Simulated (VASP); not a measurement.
# Sn4O9 (a cell with a defect) in VASP: notebook

The runs below take Sn4O9 (a cell with a defect) through single point, with PBE.

All numbers are computed with VASP 6.6.1; they aren't measurements. Logs are shortened: lines on timing, memory, paths and dates and some standing lists are left out, and cuts for length are marked.

### Step 1. The cell of the first run

The cell holds a defect, 13 atoms: a = 5.813 Å, b = 5.813 Å, c = 5.813 Å, α = 108.08°, β = 108.08°, γ = 112.29°.

### Step 2. Single point, PBE

File INCAR:

```
SYSTEM = Sn4O9
PREC = Accurate ; ENCUT = 1000
EDIFF = 1E-6 ; ISMEAR = 0
SIGMA = 0.02 ; LREAL = .False.
LASPH = .True. ; NELM = 120
ALGO = Normal ; ISIF = 2
LWAVE = .False. ; LCHARG = .False.
GGA = PE ; NBANDS = 67
GGA_COMPAT = .False.
```

File KPOINTS:

```
Automatic mesh
0
Gamma
  3 3 3
  0 0 0
```

File POSCAR:

```
Sn4O9
1.0
    0.0000000000      4.8271903414     -3.2381522502
    0.0000000000     -4.8271903414     -3.2381522502
   -4.8271903414      0.0000000000      3.2381522502
Sn O
4 9
Direct
    0.2620588993      0.7498789009      0.5114681265
    0.7490450413      0.2498938105      0.4984725751
    0.0036984853      0.0033525283     -0.0066954062
    0.4903904640      0.4964049358     -0.0003623226
    0.5672171208      0.7498736845      0.8166257639
    0.0553466846      0.2498913232      0.8047867859
    0.9060344381      0.8075970519      0.3047801922
    0.4443113738      0.2498831591      0.1937338149
    0.4984696525      0.1933265162      0.6961001664
    0.0129155178      0.6889385808      0.6953398898
    0.5069091172      0.8108498977      0.3233060828
    0.0032451023      0.3064347212      0.3044682095
   -0.0023038027      0.6921490286      0.0977529301
```

Potentials or basis: VASP PAW PBE potentials, release 64 (Sn_d, O_h).

The run is started by

```console
$ cat potpaw_PBE.64/Sn_d/POTCAR potpaw_PBE.64/O_h/POTCAR > POTCAR
$ mpirun -np 1 vasp_std > vasp.out
```

OUTCAR:

```text
SYSTEM = Sn4O9
   PREC = Accurate
   ENCUT = 1000
   EDIFF = 1E-6
   ISMEAR = 0
   LREAL = .False.
   LASPH = .True.
   NELM = 120
   ISIF = 2
   GGA = PE

 ion  position               nearest neighbor table
   1  0.262  0.750  0.511-  11 2.04  10 2.04   5 2.08  12 2.09   9 2.09  13 2.25   7 2.25   2 3.24
                             2 3.24   4 3.70   3 3.70   4 3.74   3 3.74
   2  0.749  0.250  0.498-  11 2.07  10 2.07   8 2.08   6 2.09  12 2.11   9 2.11   1 3.24   1 3.24
                             4 3.75   3 3.75
   3  0.004  0.003  0.993-   6 2.05   5 2.07  13 2.07   8 2.07  12 2.10  10 2.12   7 2.51   4 3.15
                             4 3.32   1 3.70   1 3.74   2 3.75
   4  0.490  0.496  1.000-   6 2.05   5 2.07   7 2.07   8 2.07   9 2.10  11 2.12  13 2.51   3 3.15
                             3 3.32   1 3.70   1 3.74   2 3.75
   5  0.567  0.750  0.817-   3 2.07   4 2.07   1 2.08
   6  0.055  0.250  0.805-   4 2.05   3 2.05   2 2.09
   7  0.906  0.808  0.305-   4 2.07   1 2.25   3 2.51
   8  0.444  0.250  0.194-   3 2.07   4 2.07   2 2.08
   9  0.498  0.193  0.696-   1 2.09   4 2.10   2 2.11
  10  0.013  0.689  0.695-   1 2.04   2 2.07   3 2.12
  11  0.507  0.811  0.323-   1 2.04   2 2.07   4 2.12
  12  0.003  0.306  0.304-   1 2.09   3 2.10   2 2.11
  13  0.998  0.692  0.098-   3 2.07   1 2.25   4 2.51

  LATTYP: Found a body centered tetragonal cell.
 ALAT       =     6.8266780490
 C/A-ratio  =     0.9486758353

  Lattice vectors:

 A1 = (   0.0000000000,   4.8271903414,  -3.2381522502)
 A2 = (   0.0000000000,  -4.8271903414,  -3.2381522502)
 A3 = (  -4.8271903414,   0.0000000000,   3.2381522502)

Analysis of symmetry for initial positions (statically):
=====================================================================
 Subroutine PRICEL returns:
 Original cell was already a primitive cell.

 Routine SETGRP: Setting up the symmetry group for a
 body centered tetragonal supercell.

 Subroutine GETGRP returns: Found  1 space group operations
 (whereof  1 operations were pure point group operations)
 out of a pool of 16 trial point group operations.

The static configuration has the point symmetry C_1 .

Analysis of symmetry for dynamics (positions and initial velocities):
=====================================================================
 Subroutine PRICEL returns:
 Original cell was already a primitive cell.

 Routine SETGRP: Setting up the symmetry group for a
 body centered tetragonal supercell.

 Subroutine GETGRP returns: Found  1 space group operations
 (whereof  1 operations were pure point group operations)
 out of a pool of 16 trial point group operations.

The dynamic configuration has the point symmetry C_1 .

 Subroutine INISYM returns: Found  1 space group operations
 (whereof  1 operations are pure point group operations),
 and found     1 'primitive' translations

----------------------------------------------------------------------------------------

                                     Primitive cell

  volume of cell :     150.9093

  direct lattice vectors                    reciprocal lattice vectors
     0.000000000  4.827190341 -3.238152250    -0.103579922  0.103579922 -0.154409046
     0.000000000 -4.827190341 -3.238152250    -0.103579922 -0.103579922 -0.154409046
    -4.827190341  0.000000000  3.238152250    -0.207159844  0.000000000  0.000000000

  length of vectors
     5.812692714  5.812692714  5.812692714     0.212837389  0.212837389  0.207159844

  position of ions in fractional coordinates (direct lattice)
     0.262058899  0.749878901  0.511468126
     0.749045041  0.249893810  0.498472575
     0.003698485  0.003352528  0.993304594
     0.490390464  0.496404936  0.999637677
     0.567217121  0.749873685  0.816625764
     0.055346685  0.249891323  0.804786786
     0.906034438  0.807597052  0.304780192
     0.444311374  0.249883159  0.193733815
     0.498469652  0.193326516  0.696100166
     0.012915518  0.688938581  0.695339890
     0.506909117  0.810849898  0.323306083
     0.003245102  0.306434721  0.304468210
     0.997696197  0.692149029  0.097752930

  ion indices of the primitive-cell ions
   primitive index   ion index
                 1           1
                 2           2
                 3           3
                 4           4
                 5           5
                 6           6
                 7           7
                 8           8
                 9           9
                10          10
                11          11
                12          12
                13          13

----------------------------------------------------------------------------------------

 KPOINTS: Automatic mesh

Automatic generation of k-mesh.
 Grid dimensions read from file:
 generate k-points for:    3    3    3

 Generating k-lattice:

  Cartesian coordinates                     Fractional coordinates (reciprocal lattice)
    -0.034526641  0.034526641 -0.051469682     0.333333333  0.000000000  0.000000000
    -0.034526641 -0.034526641 -0.051469682     0.000000000  0.333333333  0.000000000
    -0.069053281  0.000000000  0.000000000     0.000000000  0.000000000  0.333333333

  Length of vectors
     0.070945796  0.070945796  0.069053281

  Shift w.r.t. Gamma in fractional coordinates (k-lattice)
     0.000000000  0.000000000  0.000000000

 Subroutine IBZKPT returns following result:
 ===========================================

 Found     14 irreducible k-points:

 Following reciprocal coordinates:
            Coordinates               Weight
  0.000000  0.000000  0.000000      1.000000
  0.333333  0.000000 -0.000000      2.000000
  0.333333  0.000000 -0.333333      2.000000
  0.000000  0.333333 -0.333333      2.000000
  0.000000  0.333333 -0.000000      2.000000
  0.333333  0.333333 -0.000000      2.000000
 -0.333333 -0.000000 -0.333333      2.000000
  0.333333  0.333333  0.333333      2.000000
 -0.000000 -0.333333 -0.333333      2.000000
 -0.333333  0.333333  0.000000      2.000000
  0.000000  0.000000  0.333333      2.000000
 -0.333333  0.333333  0.333333      2.000000
  0.333333 -0.333333  0.333333      2.000000
 -0.333333 -0.333333  0.333333      2.000000
   k-points           NKPTS =     14   k-points in BZ     NKDIM =     14   number of bands    NBANDS=     67
   number of dos      NEDOS =    301   number of ions     NIONS =     13
   total plane-waves  NPLWV = 216000
   dimension x,y,z NGX =    60 NGY =   60 NGZ =   60
   dimension x,y,z NGXF=   120 NGYF=  120 NGZF=  120
   ions per type =               4   9
   NGX,Y,Z   is equivalent  to a cutoff of  17.16, 17.16, 17.16 a.u.
   NGXF,Y,Z  is equivalent  to a cutoff of  34.32, 34.32, 34.32 a.u.
 SYSTEM =  Sn4O9
   PREC   = accura    normal or accurate (medium, high low for compatibility)
   ISTART =      0    job   : 0-new  1-cont  2-samecut
   ICHARG =      2    charge: 1-file 2-atom 10-const
   ISPIN  =      1    spin polarized calculation?
   LNONCOLLINEAR =      F non collinear calculations
   LSORBIT =      F    spin-orbit coupling
   LASPH  =      T    aspherical Exc in radial PAW
   ENCUT  = 1000.0 eV  73.50 Ry    8.57 a.u.  14.99 14.99 14.99*2*pi/ulx,y,z
   NELM   =    120;   NELMIN=  2; NELMDL= -5     # of ELM steps
   EDIFF  = 0.1E-05   stopping-criterion for ELM
   LREAL  =      F    real-space projection
   EDIFFG = 0.1E-04   stopping-criterion for IOM
   NSW    =      0    number of steps for IOM
   IBRION =     -1    ionic relax: 0-MD 1-quasi-New 2-CG
   NFREE  =      0    steps in history (QN), initial steepest desc. (CG)
   ISIF   =      2    stress and relaxation
   ISYM   =      2    0-nonsym 1-usesym 2-fastsym
   POTIM  = 0.5000    time-step for ionic-motion
   TEBEG  =    0.0;   TEEND  =   0.0 temperature during run
   PSTRESS=    0.0 pullay stress
   NELECT =     110.0000    total number of electrons
   NUPDOWN=      -1.0000    fix difference up-down
   EMIN   =  10.00;   EMAX   =-10.00  energy-range for DOS
   EFERMI =   0.00;   METHOD = LEGACY
   ISMEAR =     0;   SIGMA  =   0.02  broadening in eV -4-tet -1-fermi 0-gaus
   EFERMI_NEDOS =   21; number of points for ismear=-14 and -15
   IALGO  =     38    algorithm
   IMIX   =      4    mixing-type and parameters
     AMIX     =   0.40;   BMIX     =  1.00
     AMIX_MAG =   1.60;   BMIX_MAG =  1.00
  volume/ion in A,a.u.               =      11.61        78.34
  Fermi-wavevector in a.u.,A,eV,Ry     =   1.473331  2.784192 29.534228  2.170705
  Thomas-Fermi vector in A             =   2.588237
   LORBIT       =      0    0 simple, 1 ext, 2 COOP (PROOUT), +10 PAW based schemes
   GGA     = PE    functional components
   LHFCALC =     F    Hartree Fock is set to
   AEXX    =    0.0000 exact exchange contribution
   IVDW    =     0    specifies the selected vdW correction
   LEPSILON=     F    determine dielectric tensor
   LRPA    =     F    only Hartree local field effects (RPA)
 non-spin polarized calculation
 Gauss-broadening in eV      SIGMA  =   0.02
  energy-cutoff  :     1000.00
  volume of cell :      150.91
 maximum number of plane-waves:     10885
   NGX = 29   NGY = 29   NGZ = 29

 number of electron     109.9999999 magnetization

 Free energy of the ion-electron system (eV)
  ---------------------------------------------------
  ext. energy  EPLUGINS =         0.00000000
  ---------------------------------------------------
  free energy    TOTEN  =       -76.77193290 eV

  energy without entropy =      -76.77193290  energy(sigma->0) =      -76.77193290

 E-fermi :   6.9052     XC(G=0): -11.3137

 val. band max:        6.7400109293   @ k =   0.3333  -0.3333   0.3333
 cond. band min:       7.3664854361   @ k =   0.0000   0.0000   0.0000
 fundamental gap:      0.6264745069
 Fermi energy:         6.9051743097

 k-point     1 :       0.0000    0.0000    0.0000
  band No.  band energies     occupation
      1     -15.2768      2.00000
      2     -14.6219      2.00000
      3     -14.3740      2.00000
      4     -14.1791      2.00000
      5     -13.9908      2.00000
      6     -13.9778      2.00000
[... 59 lines left out ...]
     66      16.9892      0.00000
     67      17.1641      0.00000

 k-point     2 :       0.3333    0.0000   -0.0000
  band No.  band energies     occupation
      1     -15.2157      2.00000
      2     -14.4957      2.00000
      3     -14.2876      2.00000
      4     -14.2171      2.00000
      5     -14.0682      2.00000
      6     -13.9603      2.00000
[... 59 lines left out ...]
     66      15.9998      0.00000
     67      16.9656      0.00000

 k-point     3 :       0.3333    0.0000   -0.3333
  band No.  band energies     occupation
      1     -15.2031      2.00000
      2     -14.4569      2.00000
      3     -14.3828      2.00000
      4     -14.2584      2.00000
      5     -14.0750      2.00000
      6     -13.9994      2.00000
[... 759 lines left out ...]
     66      16.6021      0.00000
     67      16.8011      0.00000

 k-point    14 :      -0.3333   -0.3333    0.3333
  band No.  band energies     occupation
      1     -15.1880      2.00000
      2     -14.3809      2.00000
      3     -14.3114      2.00000
      4     -14.2572      2.00000
      5     -14.1864      2.00000
      6     -14.1237      2.00000
[... 59 lines left out ...]
     66      16.6356      0.00000
     67      16.8448      0.00000

------------------------ aborting loop because EDIFF is reached ----------------------------------------

  FORCE on cell =-STRESS in cart. coord.  units (eV):
  Direction    XX          YY          ZZ          XY          YZ          ZX
  --------------------------------------------------------------------------------------
  -------------------------------------------------------------------------------------
  Total        7.2233243      7.2251512     10.1997418     -2.8150643     -2.6297348     -2.6278360
  in kB       76.6887371     76.7081331    108.2888280    -29.8870318    -27.9194226    -27.8992627
  external PRESSURE =      87.2285661 kB  Pullay stress =       0.0000000 kB

 VOLUME and BASIS-vectors are now :
 -----------------------------------------------------------------------------
  energy-cutoff  :     1000.00
  volume of cell :      150.91
      direct lattice vectors                 reciprocal lattice vectors
     0.000000000  4.827190341 -3.238152250    -0.103579922  0.103579922 -0.154409046
     0.000000000 -4.827190341 -3.238152250    -0.103579922 -0.103579922 -0.154409046
    -4.827190341  0.000000000  3.238152250    -0.207159844  0.000000000  0.000000000

 POSITION                                       TOTAL-FORCE (eV/Angst)
 -----------------------------------------------------------------------------------
     -2.46895     -2.35480     -1.62060        -0.000585      0.000551     -0.000031
     -2.40622      2.40950     -1.62059         0.045256     -0.045229     -0.000019
     -4.79487      0.00167      3.19364         0.064370     -0.064997     -0.070213
     -4.82544     -0.02903      0.04159         0.064965     -0.064573      0.070406
     -3.94201     -0.88172     -1.62058        -0.009219      0.009124     -0.000161
     -3.88486     -0.93910      1.61761         0.055598     -0.055409     -0.000059
     -1.47123      0.47518     -4.56208         0.041749      0.127248      0.397261
     -0.93519      0.93854     -1.62057         0.007548     -0.007454     -0.000070
     -3.36021      1.47298      0.01394        -0.044966     -0.057026     -0.022312
     -3.35654     -3.26329     -0.02109        -0.060351      0.094397      0.012076
     -1.56066     -1.46718     -3.22019        -0.094333      0.060571     -0.012022
     -1.46973     -1.46355     -0.01688         0.057258      0.044823      0.022138
     -0.47187      1.47493     -5.15544        -0.127289     -0.042025     -0.396993
 -----------------------------------------------------------------------------------
    total drift:                                0.002313     -0.001336     -0.000152

  FREE ENERGIE OF THE ION-ELECTRON SYSTEM (eV)
  ---------------------------------------------------
  free  energy   TOTEN  =       -76.7719329019 eV

  energy  without entropy=      -76.7719329019  energy(sigma->0) =      -76.77193290
```

It took 11 min on 1 thread of Intel Xeon Platinum 8375C at 2.90GHz (Ice Lake), shared host; peak memory 0.64 GiB.

Results:

* Free energy: -76.7719 eV
* Pressure: 8.7 GPa
* Largest force: 0.419 eV/Å
* Band gap on the k mesh: 0.63 eV

Forces on the atoms (eV/Å):
```
Sn  -0.001  0.001  0.000
Sn   0.045 -0.045  0.000
Sn   0.064 -0.065 -0.070
Sn   0.065 -0.065  0.070
O   -0.009  0.009  0.000
O    0.056 -0.055  0.000
O    0.042  0.127  0.397
O    0.008 -0.007  0.000
O   -0.045 -0.057 -0.022
O   -0.060  0.094  0.012
O   -0.094  0.061 -0.012
O    0.057  0.045  0.022
O   -0.127 -0.042 -0.397
```

Stress tensor (GPa, compression positive):
```
 7.67 -2.99 -2.79
-2.99  7.67 -2.79
-2.79 -2.79 10.83
```

Levels at points of the mesh, in eV from the valence-band top:
```tsv
k point	band 53	band 54	band 55	band 56	band 57	band 58
(0.00, 0.00, 0.00)	-0.89	-0.69	-0.49	0.63	4.09	4.14
```

Caveat: the k points lie up to 0.45 Å⁻¹ apart; spin-orbit coupling is left out, which moves the levels of the heavy elements.

### Step 3. Single point, PBE

File INCAR:

```
SYSTEM = Sn4O9
ALGO = Normal
EDIFF = 1E-7
ENCUT = 520
GGA = PE
ISIF = 2
ISMEAR = 0
LASPH = .TRUE.
LCHARG = .FALSE.
LREAL = .FALSE.
LWAVE = .FALSE.
NBANDS = 67
NELM = 80
PREC = Accurate
SIGMA = 0.02
```

File KPOINTS:

```
k-points
0
G
  3 3 3
  0 0 0
```

File POSCAR:

```
Sn4O9
1.0
    0.0000000000      4.8271903414     -3.2381522502
    0.0000000000     -4.8271903414     -3.2381522502
   -4.8271903414      0.0000000000      3.2381522502
Sn O
4 9
Direct
    0.2605677840      0.7495230216      0.5103270900
    0.7517073581      0.2495496165      0.5014904797
    0.0041873206      0.0052193910      0.0026315515
    0.4972028162      0.4938679571     -0.0017117618
    0.5667071932      0.7495209912      0.8164610718
    0.0578011941      0.2495601542      0.8075848940
    0.9732606069      0.8848766879      0.3102131663
    0.4454610803      0.2495386217      0.1952282660
    0.5010964974      0.1840172252      0.6918666478
    0.0041970864      0.6961078593      0.6941217899
    0.4978290925      0.8029896301      0.3074305952
    0.0076279495      0.3150347214      0.3164248542
   -0.0748347458      0.6141411935      0.0877081636
```

Potentials or basis: VASP PAW PBE potentials, release 64 (Sn_d, O).

The run is started by

```console
$ cat potpaw_PBE.64/Sn_d/POTCAR potpaw_PBE.64/O/POTCAR > POTCAR
$ mpirun -np 1 vasp_std > vasp.out
```

Run time: 3.2 min. Hardware: 1 thread of Intel Xeon Platinum 8259CL at 2.50GHz (Skylake/Cascade Lake), shared host; peak memory 0.35 GiB.

It converged, with:

| Property | Result |
| --- | --- |
| Free energy | -76.4680 eV |
| Pressure | 7.3 GPa |
| Largest force | 0.634 eV/Å |
| Band gap on the k mesh | 0.34 eV |

Forces on the atoms (eV/Å):
```
Sn  -0.004  0.004  0.000
Sn   0.017 -0.017  0.000
Sn   0.015 -0.071 -0.060
Sn   0.071 -0.015  0.060
O    0.001 -0.001  0.000
O    0.025 -0.025  0.000
O   -0.095 -0.061 -0.624
O   -0.013  0.013  0.000
O   -0.021  0.085 -0.022
O   -0.066 -0.094  0.022
O    0.094  0.066 -0.022
O   -0.085  0.021  0.022
O    0.061  0.096  0.624
```

Stress tensor (GPa, compression positive):
```
 6.90 -2.36  2.00
-2.36  6.91  2.01
 2.00  2.01  8.12
```

Levels at points of the mesh, in eV from the valence-band top:
```csv
k point,band 51,band 52,band 53,band 54,band 55,band 56,band 57,band 58,band 59,band 60
"(0.00, 0.00, 0.00)",-1.17,-1.09,-1.09,-0.75,-0.60,0.34,3.76,3.81,4.00,5.05
```

Caveat: the k points lie up to 0.45 Å⁻¹ apart; spin-orbit coupling is left out, which moves the levels of the heavy elements.

### Step 4. Single point, PBE

File INCAR:

```
  ALGO = Normal
  EDIFF = 1E-6
  ENCUT = 520
  GGA = PE
  ISIF = 2
  ISMEAR = 0
  LASPH = T
  LCHARG = F
  LREAL = F
  LWAVE = F
  NBANDS = 67
  NELM = 100
  PREC = Accurate
  SIGMA = 0.02
```

File KPOINTS:

```
k-points
0
Gamma
  3 3 3
```

File POSCAR:

```
Sn4O9
1.0
    0.0000000000      4.8271903414     -3.2381522502
    0.0000000000     -4.8271903414     -3.2381522502
   -4.8271903414      0.0000000000      3.2381522502
Sn O
4 9
Direct
    0.2615891870      0.7494091885      0.5114681265
    0.7485787260      0.2494274952      0.4984725751
    0.0032327030      0.0092471748     -0.0003623226
    0.4899520269      0.4896060699     -0.0066954062
    0.5667522988      0.7494088624      0.8166259711
    0.0548955014      0.2494401399      0.8047867859
    0.9971831280      0.8987455346      0.3047801922
    0.4438505136      0.2494225061      0.1937338149
    0.5064012736      0.1824244073      0.6953398898
    0.0027736856      0.6976304786      0.6961001664
    0.4980334496      0.8012230685      0.3044682095
    0.0124561464      0.3163969269      0.3233060828
   -0.0943961372      0.6000566942      0.0977529301
```

The run is started by

```console
$ cat potpaw_PBE.64/Sn_d/POTCAR potpaw_PBE.64/O/POTCAR > POTCAR
$ mpirun -np 1 vasp_std > vasp.out
```

Wall time 3.3 min (1 thread of Intel Xeon Platinum 8259CL at 2.50GHz (Skylake/Cascade Lake), shared host); peak memory 0.34 GiB.

It converged, with:

```yaml
Free_energy: -76.6552 eV
Pressure: 8.7 GPa
Largest_force: 0.455 eV/Å
Band_gap_on_the_k_mesh: 0.62 eV
```

Forces in eV/Å, atoms in the order of the input:
```
Sn  -0.005  0.005  0.000
Sn   0.041 -0.041  0.000
Sn   0.069 -0.071 -0.074
Sn   0.071 -0.069  0.074
O   -0.006  0.006  0.000
O    0.062 -0.062  0.000
O   -0.057  0.034 -0.450
O    0.004 -0.003  0.000
O   -0.070  0.086 -0.016
O   -0.046 -0.059  0.022
O    0.059  0.046 -0.022
O   -0.086  0.070  0.016
O   -0.034  0.057  0.450
```

Stress tensor (GPa, compression positive):
```
 7.59 -2.91  2.84
-2.91  7.59  2.84
 2.84  2.84 10.88
```

Levels at points of the mesh, in eV from the valence-band top:
```csv
k point,band 53,band 54,band 55,band 56,band 57,band 58
"(0.00, 0.00, 0.00)",-0.89,-0.68,-0.48,0.62,4.08,4.13
```

Caveat: the k points lie up to 0.45 Å⁻¹ apart; spin-orbit coupling is left out, which moves the levels of the heavy elements.

(Continued in part 2 of 2.)
